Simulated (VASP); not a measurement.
# Ti (Fm-3m) in VASP: a series of runs

The runs below take Ti through single point, relaxation of cell and atoms, with LDA.

Everything below comes from runs of VASP 6.6.1. Logs are shortened: lines on timing, memory, paths and dates and some standing lists are left out, and cuts for length are marked.

**1. The cell of the first run**

The structure is cubic, space group Fm-3m (No. 225). The conventional cell has a = 4.002 Å, b = 4.002 Å, c = 4.002 Å, α = 90.00°, β = 90.00°, γ = 90.00°. Ti (site symmetry m-3m) has 12 Ti at 2.83 Å within 3.7 Å.

This isn't the form of Ti at room conditions, which is hcp.

**2. Single point, LDA**

File INCAR:

```
PREC = Accurate
ENCUT = 500
EDIFF = 1E-6
ISMEAR = -1
SIGMA = 0.05
LREAL = F
LASPH = T
NELM = 120
ALGO = Normal
ISIF = 2
LWAVE = F
LCHARG = F
GGA = CA
NBANDS = 12
GGA_COMPAT = F
```

File KPOINTS:

```
Automatic mesh
0
Gamma
  17 17 17
```

File POSCAR:

```
Ti
1.0
    0.0000000000      2.0009232445      2.0009232445
    2.0009232445      0.0000000000      2.0009232445
    2.0009232445      2.0009232445      0.0000000000
Ti
1
Direct
    0.0000000000      0.0000000000      0.0000000000
```

Potentials or basis: VASP PAW LDA potentials, release 64 (Ti_sv).

Command:

```sh
$ cat potpaw_LDA.64/Ti_sv/POTCAR > POTCAR
$ mpirun -np 1 vasp_std > vasp.out
```

OUTCAR:

```text
PREC = Accurate
   ENCUT = 500
   EDIFF = 1E-6
   ISMEAR = -1
   LREAL = F
   LASPH = T
   NELM = 120
   ISIF = 2
   GGA = CA

 ion  position               nearest neighbor table
   1  0.000  0.000  0.000-

  LATTYP: Found a face centered cubic cell.
 ALAT       =     4.0018464890

  Lattice vectors:

 A1 = (   0.0000000000,   2.0009232445,   2.0009232445)
 A2 = (   2.0009232445,   0.0000000000,   2.0009232445)
 A3 = (   2.0009232445,   2.0009232445,   0.0000000000)

Analysis of symmetry for initial positions (statically):
=====================================================================
 Subroutine PRICEL returns:
 Original cell was already a primitive cell.

 Routine SETGRP: Setting up the symmetry group for a
 face centered cubic supercell.

 Subroutine GETGRP returns: Found 48 space group operations
 (whereof 48 operations were pure point group operations)
 out of a pool of 48 trial point group operations.

The static configuration has the point symmetry O_h .

Analysis of symmetry for dynamics (positions and initial velocities):
=====================================================================
 Subroutine PRICEL returns:
 Original cell was already a primitive cell.

 Routine SETGRP: Setting up the symmetry group for a
 face centered cubic supercell.

 Subroutine GETGRP returns: Found 48 space group operations
 (whereof 48 operations were pure point group operations)
 out of a pool of 48 trial point group operations.

The dynamic configuration has the point symmetry O_h .

 Subroutine INISYM returns: Found 48 space group operations
 (whereof 48 operations are pure point group operations),
 and found     1 'primitive' translations

----------------------------------------------------------------------------------------

                                     Primitive cell

  volume of cell :      16.0222

  direct lattice vectors                    reciprocal lattice vectors
     0.000000000  2.000923245  2.000923245    -0.249884648  0.249884648  0.249884648
     2.000923245  0.000000000  2.000923245     0.249884648 -0.249884648  0.249884648
     2.000923245  2.000923245  0.000000000     0.249884648  0.249884648 -0.249884648

  length of vectors
     2.829732790  2.829732790  2.829732790     0.432812906  0.432812906  0.432812906

  position of ions in fractional coordinates (direct lattice)
     0.000000000  0.000000000  0.000000000

  ion indices of the primitive-cell ions
   primitive index   ion index
[... 74 lines left out ...]
   LREAL  =      F    real-space projection
   EDIFFG = 0.1E-04   stopping-criterion for IOM
   NSW    =      0    number of steps for IOM
   IBRION =     -1    ionic relax: 0-MD 1-quasi-New 2-CG
   NFREE  =      0    steps in history (QN), initial steepest desc. (CG)
   ISIF   =      2    stress and relaxation
   ISYM   =      2    0-nonsym 1-usesym 2-fastsym
   POTIM  = 0.5000    time-step for ionic-motion
   TEBEG  =    0.0;   TEEND  =   0.0 temperature during run
   PSTRESS=    0.0 pullay stress
   NELECT =      12.0000    total number of electrons
   NUPDOWN=      -1.0000    fix difference up-down
   EMIN   =  10.00;   EMAX   =-10.00  energy-range for DOS
   EFERMI =   0.00;   METHOD = LEGACY
   ISMEAR =    -1;   SIGMA  =   0.05  broadening in eV -4-tet -1-fermi 0-gaus
   EFERMI_NEDOS =   21; number of points for ismear=-14 and -15
   IALGO  =     38    algorithm
   IMIX   =      4    mixing-type and parameters
     AMIX     =   0.40;   BMIX     =  1.00
     AMIX_MAG =   1.60;   BMIX_MAG =  1.00
  volume/ion in A,a.u.               =      16.02       108.12
  Fermi-wavevector in a.u.,A,eV,Ry     =   1.486716  2.809487 30.073309  2.210326
  Thomas-Fermi vector in A             =   2.599968
   LORBIT       =      0    0 simple, 1 ext, 2 COOP (PROOUT), +10 PAW based schemes
   GGA     = CA    functional components
   LHFCALC =     F    Hartree Fock is set to
   AEXX    =    0.0000 exact exchange contribution
   IVDW    =     0    specifies the selected vdW correction
   LEPSILON=     F    determine dielectric tensor
   LRPA    =     F    only Hartree local field effects (RPA)
 non-spin polarized calculation
  energy-cutoff  :      500.00
  volume of cell :       16.02
 maximum number of plane-waves:       420
 NGX is ok and might be reduce to    24

 number of electron      11.9999999 magnetization

 Free energy of the ion-electron system (eV)
  ---------------------------------------------------
  ext. energy  EPLUGINS =         0.00000000
  ---------------------------------------------------
  free energy    TOTEN  =        -8.50597010 eV

  energy without entropy =       -8.49317151  energy(sigma->0) =       -8.49957081

 E-fermi :   8.8792     XC(G=0): -12.1754

 val. band max:        8.8765997668   @ k =  -0.2941   0.3529   0.0588
 cond. band min:       8.8822153082   @ k =  -0.2941   0.2353   0.0588
 fundamental gap:      0.0056155414
 Fermi energy:         8.8791510782

 k-point     1 :       0.0000    0.0000    0.0000
  band No.  band energies     occupation
      1     -47.0255      2.00000
      2     -23.1441      2.00000
      3     -23.1441      2.00000
      4     -23.1441      2.00000
      5       2.6742      2.00000
      6       9.7588      0.00000
      7       9.7588      0.00000
      8       9.7588      0.00000
      9      11.5542      0.00000
     10      11.5542      0.00000
     11      24.6616      0.00000
     12      29.4541      0.00000
[... 331 lines left out ...]
 k-point    24 :      -0.1176    0.0588    0.0000
  band No.  band energies     occupation
      1     -46.9898      2.00000
      2     -23.3197      2.00000
      3     -23.1879      2.00000
      4     -23.1579      2.00000
      5       3.4153      2.00000
      6       9.3191      0.00030
      7      10.0001      0.00000
      8      10.0106      0.00000
      9      11.2554      0.00000
     10      11.5949      0.00000
     11      25.1266      0.00000
     12      26.3131      0.00000

 [... further k-points ...]
[... 5 lines left out ...]
  --------------------------------------------------------------------------------------
  -------------------------------------------------------------------------------------
  Total       -0.0216010     -0.0216010     -0.0216010      0.0000000      0.0000000      0.0000000
  in kB       -2.1600484     -2.1600484     -2.1600484      0.0000000      0.0000000      0.0000000
  external PRESSURE =      -2.1600484 kB  Pullay stress =       0.0000000 kB

 VOLUME and BASIS-vectors are now :
 -----------------------------------------------------------------------------
  energy-cutoff  :      500.00
  volume of cell :       16.02
      direct lattice vectors                 reciprocal lattice vectors
     0.000000000  2.000923245  2.000923245    -0.249884648  0.249884648  0.249884648
     2.000923245  0.000000000  2.000923245     0.249884648 -0.249884648  0.249884648
     2.000923245  2.000923245  0.000000000     0.249884648  0.249884648 -0.249884648

 POSITION                                       TOTAL-FORCE (eV/Angst)
 -----------------------------------------------------------------------------------
      0.00000      0.00000      0.00000         0.000000      0.000000      0.000000
 -----------------------------------------------------------------------------------
    total drift:                                0.000000      0.000000     -0.000000

  FREE ENERGIE OF THE ION-ELECTRON SYSTEM (eV)
  ---------------------------------------------------
  free  energy   TOTEN  =        -8.5059701050 eV

  energy  without entropy=       -8.4931715134  energy(sigma->0) =       -8.49957081
```

OSZICAR:

```text
N       E                     dE             d eps       ncg     rms          rms(c)
DAV:   1     0.843441329966E+02    0.84344E+02   -0.64315E+03  3992   0.118E+03
DAV:   2    -0.529431110401E+01   -0.89638E+02   -0.87180E+02  4008   0.291E+02
DAV:   3    -0.934212359358E+01   -0.40478E+01   -0.39996E+01  5480   0.629E+01
DAV:   4    -0.942984850578E+01   -0.87725E-01   -0.87605E-01  4460   0.828E+00
DAV:   5    -0.943166113337E+01   -0.18126E-02   -0.18126E-02  4780   0.107E+00    0.882E+00
DAV:   6    -0.851086840895E+01    0.92079E+00   -0.18922E+00  4308   0.203E+01    0.241E+00
DAV:   7    -0.849652538978E+01    0.14343E-01   -0.95172E-02  4880   0.339E+00    0.132E+00
DAV:   8    -0.850566688057E+01   -0.91415E-02   -0.42910E-02  4084   0.262E+00    0.161E-01
DAV:   9    -0.850592644437E+01   -0.25956E-03   -0.32007E-03  4976   0.644E-01    0.841E-02
DAV:  10    -0.850598493835E+01   -0.58494E-04   -0.28323E-04  4212   0.196E-01    0.159E-02
DAV:  11    -0.850597086575E+01    0.14073E-04   -0.20223E-05  4764   0.581E-02    0.937E-03
DAV:  12    -0.850597010497E+01    0.76078E-06   -0.12727E-06  3612   0.145E-02
   1 F= -.85059701E+01 E0= -.84995708E+01  d E =-.127986E-01
```

stdout:

```text
POSCAR found type information on POSCAR Ti
 POSCAR found :  1 types and       1 ions
 scaLAPACK will be used
 LDA part: xc-table for (Slater(with rela. corr.)+CA(PZ))
 , standard interpolation
 POSCAR, INCAR and KPOINTS ok, starting setup
 FFT: planning ... GRIDC
 FFT: planning ... GRID_SOFT
 FFT: planning ... GRID
 WAVECAR not read
 entering main loop
```

Wall time 22 s (1 thread of Intel Xeon 8481C, shared host); peak memory 0.15 GiB.

Results:

* Free energy: -8.5060 eV
* Pressure: -0.2 GPa
* Band gap on the k mesh: zero (bands 6 and 7 overlap by 1.39 eV)

**3. Relaxation of cell and atoms, LDA**

This run uses another cell than the first one, of 16.11 Å³/atom.

File INCAR:

```
PREC = Accurate ; ENCUT = 500
EDIFF = 1E-7 ; ISMEAR = -1
SIGMA = 0.05 ; LREAL = False
LASPH = True ; NELM = 120
ALGO = Normal ; ISIF = 3
LWAVE = False ; LCHARG = False
IBRION = 2 ; NSW = 60
EDIFFG = -0.005 ; GGA_COMPAT = False
NELMIN = 4
```

KPOINTS is that of step 2.

File POSCAR:

```
Ti
1.0
    0.0000000000      2.0046972924      2.0046972924
    2.0046972924      0.0000000000      2.0046972924
    2.0046972924      2.0046972924      0.0000000000
Ti
1
Direct
    0.0000000000      0.0000000000      0.0000000000
```

Potentials or basis: VASP PAW LDA potentials, release 64 (Ti_sv).

Command:

```sh
$ cat potpaw_LDA.64/Ti_sv/POTCAR > POTCAR
$ mpirun -np 1 vasp_std > vasp.out
```

OUTCAR:

```text
PREC = Accurate
   ENCUT = 500
   EDIFF = 1E-7
   ISMEAR = -1
   LREAL = False
   LASPH = True
   NELM = 120
   ISIF = 3
   IBRION = 2
   NSW = 60
   EDIFFG = -0.005
   NELMIN = 4

 ion  position               nearest neighbor table
   1  0.000  0.000  0.000-

  LATTYP: Found a face centered cubic cell.
 ALAT       =     4.0093945848

  Lattice vectors:

 A1 = (   0.0000000000,   2.0046972924,   2.0046972924)
 A2 = (   2.0046972924,   0.0000000000,   2.0046972924)
 A3 = (   2.0046972924,   2.0046972924,   0.0000000000)

Analysis of symmetry for initial positions (statically):
=====================================================================
 Subroutine PRICEL returns:
[... 249 lines left out ...]

 E-fermi :   8.8999     XC(G=0): -12.1844

 val. band max:        8.8978323254   @ k =  -0.2941   0.3529   0.0588
 cond. band min:       8.9023497928   @ k =  -0.2941   0.2353   0.0588
 fundamental gap:      0.0045174674
 Fermi energy:         8.8999378649

 k-point     1 :       0.0000    0.0000    0.0000
  band No.  band energies     occupation
      1     -47.0021      2.00000
      2     -23.1179      2.00000
      3     -23.1179      2.00000
      4     -23.1179      2.00000
      5       2.6912      2.00000
      6       9.7804      0.00000
      7       9.7804      0.00000
      8       9.7804      0.00000
      9      11.5803      0.00000
     10      11.5803      0.00000
[... 287 lines left out ...]
 k-point    24 :      -0.1176    0.0588    0.0000
  band No.  band energies     occupation
      1     -46.9662      2.00000
      2     -23.2946      2.00000
      3     -23.1619      2.00000
      4     -23.1317      2.00000
      5       3.4335      2.00000
      6       9.3396      0.00030
      7      10.0223      0.00000
      8      10.0328      0.00000
      9      11.2807      0.00000
     10      11.6211      0.00000

 [... further k-points ...]
[... 5 lines left out ...]
  --------------------------------------------------------------------------------------
  -------------------------------------------------------------------------------------
  Total       -0.0002073     -0.0002073     -0.0002073      0.0000000      0.0000000      0.0000000
  in kB       -0.0207667     -0.0207667     -0.0207667      0.0000000      0.0000000      0.0000000
  external PRESSURE =      -0.0207667 kB  Pullay stress =       0.0000000 kB
[... 16 lines left out ...]
  FREE ENERGIE OF THE ION-ELECTRON SYSTEM (eV)
  ---------------------------------------------------
  free  energy   TOTEN  =        -8.5060556297 eV

  energy  without entropy=       -8.4932937760  energy(sigma->0) =       -8.49967470

 reached required accuracy - stopping structural energy minimisation
```

It took 42 s on 1 thread of Intel Xeon 8481C, shared host; peak memory 0.15 GiB.

Results:

```
Free energy                           : -8.5061 eV
Relaxed volume                        : 15.99 Å³/atom
Relaxed cell                          : a = 2.828 Å, b = 2.828 Å, c = 2.828 Å, α = 60.00°, β = 60.00°, γ = 60.00°
Space group after relaxing (to 0.1 Å) : Fm-3m (No. 225)
Energy gained by relaxing             : 0.3 meV/atom
Ionic steps                           : 3
Pressure after relaxing               : 0.0 GPa
Band gap on the k mesh                : zero (bands 6 and 7 overlap by 1.39 eV)
```

Step by step:
```tsv
step	energy change (eV)	largest force (eV/Å)	pressure (GPa)	volume (Å³)
1	0.0000	0.0000	-0.92	16.11
2	-0.0001	0.0000	0.71	15.90
3	-0.0003	0.0000	0.00	15.99
```

Final structure:
```
Ti
1.0
     0.00000    1.99971    1.99971
     1.99971    0.00000    1.99971
     1.99971    1.99971    0.00000
Ti
1
Direct
  0.00000 0.00000 0.00000
```

Levels at points of the mesh, in eV from the Fermi level:
```
           k point  band 2  band 3  band 4  band 5  band 6  band 7  band 8  band 9  band 10
(0.00, 0.00, 0.00)  -32.02  -32.02  -32.02   -6.21    0.88    0.88    0.88    2.68     2.68
```
